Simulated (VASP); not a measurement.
**Ac2Te: single point with PBEsol**

Crystal: Ac2Te.

```
Ac Te
1.0
     0.00000    3.88749    3.88749
     3.88749    0.00000    3.88749
     3.88749    3.88749    0.00000
Ac Te
2 1
Direct
  0.25000 0.25000 0.25000
  0.75000 0.75000 0.75000
  0.00000 0.00000 0.00000
```

```
Program                 : VASP 6.6.1
Task                    : single point
Functional              : PBEsol
Potentials or basis     : VASP PAW PBE potentials, release 64 (Ac, Te)
Cutoff                  : 520 eV
k mesh                  : 8 × 8 × 8
Occupations             : gaussian, width 0.05 eV
Spin                    : no spin polarisation
Dipole correction       : no
k mesh for the DOS      : 12 × 12 × 12
Occupations for the DOS : tetrahedron
Further INCAR settings  : ALGO = Normal; EDIFF = 1e-07; NBANDS = 21
```

```json
{
 "Valence electrons inside the program's atomic spheres": "Ac 8.38; Te 3.46"
}
```

Levels at points of the mesh, in eV from the Fermi level:
```
           k point  band 10  band 11  band 12  band 13  band 14  band 15  band 16  band 17  band 18  band 19
(0.00, 0.00, 0.00)    -4.44    -4.44    -4.44    -1.66    -1.12    -1.12     2.64     2.64     2.64     3.97
(0.50, 0.00, 0.00)    -4.15    -3.85    -3.85     0.04     0.31     0.31     0.39     1.47     1.47     1.48
(0.50, 0.50, 0.00)    -5.02    -3.29    -3.29    -1.06    -0.81    -0.29     2.03     2.03     2.12     2.27
```

Wall time 3.4 min on 1 thread of Intel(R) Xeon(R) Platinum 8488C (Sapphire Rapids), on a shared host, peak memory 0.38 GiB.

Caveat: spin-orbit coupling is left out, which moves the levels of the heavy elements.
